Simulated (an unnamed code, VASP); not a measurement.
One calculation of MgNb4O10, two programs

POSCAR

```
MgNb4O10
1.0
    5.1130239858      0.0000000000      0.0000000000
    0.0061240850      5.6894402633      0.0000000000
    2.4901896027      1.5797439305      6.3708670390
Mg Nb O
1 4 10
Direct
    0.2382480000      0.3497680000      0.0569880000
    0.8731240000      0.2741880000      0.7404240000
    0.5937650000      0.1979570000      0.3374360000
    0.1303620000      0.7317580000      0.2727500000
    0.3982660000      0.7953520000      0.6800150000
    0.8727980000      0.3704370000      0.3927680000
    0.2483070000      0.1502900000      0.6037740000
    0.1335710000      0.6390400000      0.5908800000
    0.7402430000      0.8473960000      0.3997960000
    0.1359280000      0.7277940000      0.0003090000
    0.8937650000      0.2465420000      0.0113590000
    0.4200950000      0.4986870000      0.2297760000
    0.6550310000      0.9991990000      0.7693760000
    0.5542700000      0.4801490000      0.7802810000
    0.3381530000      0.0366820000      0.2081420000
```

INCAR.step1

```
SYSTEM = MgNb4O10
PREC = Accurate ; ENCUT = 580
ISMEAR = -1 ; SIGMA = 0.05
LREAL = .False. ; LASPH = .True.
NELM = 120 ; NBANDS = 70
GGA = PE ; ALGO = Normal
EDIFF = 1E-5 ; LWAVE = .True.
LCHARG = .False. ; GGA_COMPAT = .False.
KPAR = 4
```

Contents of INCAR.step2:

```
SYSTEM = MgNb4O10
PREC = Accurate ; ENCUT = 580
EDIFF = 1E-7 ; ISMEAR = -1
SIGMA = 0.05 ; LREAL = .False.
LASPH = .True. ; NELM = 120
ALGO = Normal ; ISIF = 2
LWAVE = .False. ; LCHARG = .False.
METAGGA = R2SCAN ; LMIXTAU = .True.
LEFG = .True. ; NBANDS = 70
ISTART = 1 ; GGA_COMPAT = .False.
KPAR = 4
```

Contents of KPOINTS:

```
Automatic mesh
0
Gamma
  6 6 5
  0 0 0
```

Input for the unnamed code:

```yaml
crystal:
  lattice:
    - [5.1130239858, 0.0, 0.0]
    - [0.006124085, 5.6894402633, 0.0]
    - [2.4901896027, 1.5797439305, 6.370867039]
  atoms:
    - { symbol: Mg, position: [0.238248, 0.349768, 0.056988] }
    - { symbol: Nb, position: [0.873124, 0.274188, 0.740424] }
    - { symbol: Nb, position: [0.593765, 0.197957, 0.337436] }
    - { symbol: Nb, position: [0.130362, 0.731758, 0.27275] }
    - { symbol: Nb, position: [0.398266, 0.795352, 0.680015] }
    - { symbol: O, position: [0.872798, 0.370437, 0.392768] }
    - { symbol: O, position: [0.248307, 0.15029, 0.603774] }
    - { symbol: O, position: [0.133571, 0.63904, 0.59088] }
    - { symbol: O, position: [0.740243, 0.847396, 0.399796] }
    - { symbol: O, position: [0.135928, 0.727794, 0.000309] }
    - { symbol: O, position: [0.893765, 0.246542, 0.011359] }
    - { symbol: O, position: [0.420095, 0.498687, 0.229776] }
    - { symbol: O, position: [0.655031, 0.999199, 0.769376] }
    - { symbol: O, position: [0.55427, 0.480149, 0.780281] }
    - { symbol: O, position: [0.338153, 0.036682, 0.208142] }
kpoints:
  mp_grid: { grid: [6, 6, 5] }
scf:
  occupations: { method: fermi_dirac, width: 0.05 }
hamiltonian:
  xc: r2scan
  pseudopotentials: { kind: paw }
output:
  forces: true
  stress: true
  populations: true
  efg:
    quadrupole_moments_barn: { Mg: 0.1994, Nb: -0.32, O: -0.02558 }
    contact_densities: true
```

Alike in both runs: task electric field gradients; functional r2SCAN; k mesh 6 × 6 × 5; occupations fermi-dirac, width 0.05 eV; no spin polarisation.

|  | VASP | unnamed code |
| --- | --- | --- |
| version | VASP 6.6.1 | unnamed code |
| potentials or method | VASP PAW PBE potentials, release 64 (Mg, Nb_sv, O) | plane-wave PAW, scalar-relativistic |
| plane-wave cutoff (eV) | 580 | 500 |
| valence electrons in the cell | 114 | 122 |

|  | VASP | unnamed code | unnamed code less VASP |
| --- | --- | --- | --- |
| pressure (GPa) | -9.6 | -9.3 | +0.28 |
| traceless stress, the component that is largest in VASP (GPa) | -0.59 | -0.58 | +0.013 |
| rms of the force components (eV/Å) | 0.230 | 0.237 | +0.0064 |
| size of Vzz on the site where it differs most (V/Å²) | 34.7 | 56.3 | +21.61 |

VASP's potentials were made for PBE, not for r2SCAN. Atom by atom the forces differ by 0.013 eV/Å (rms over components). VASP's potentials hold 114 valence electrons a cell and the unnamed code's 122, so a difference there can come from the potentials and not from the codes.

How long it took:

- unnamed code: 6.8 min of wall time on 1 thread of an Arm Neoverse V1, started by `dft run input.yaml --threads 1 --pin off --max-ram 3072MiB --backend cpu --events-out ev --progress --plain --runs-dir out`.

Each run was timed once on a shared host, so it is rough. A time includes anything else that the run computed. The unnamed code was a development build. These times show the scale of the cost.
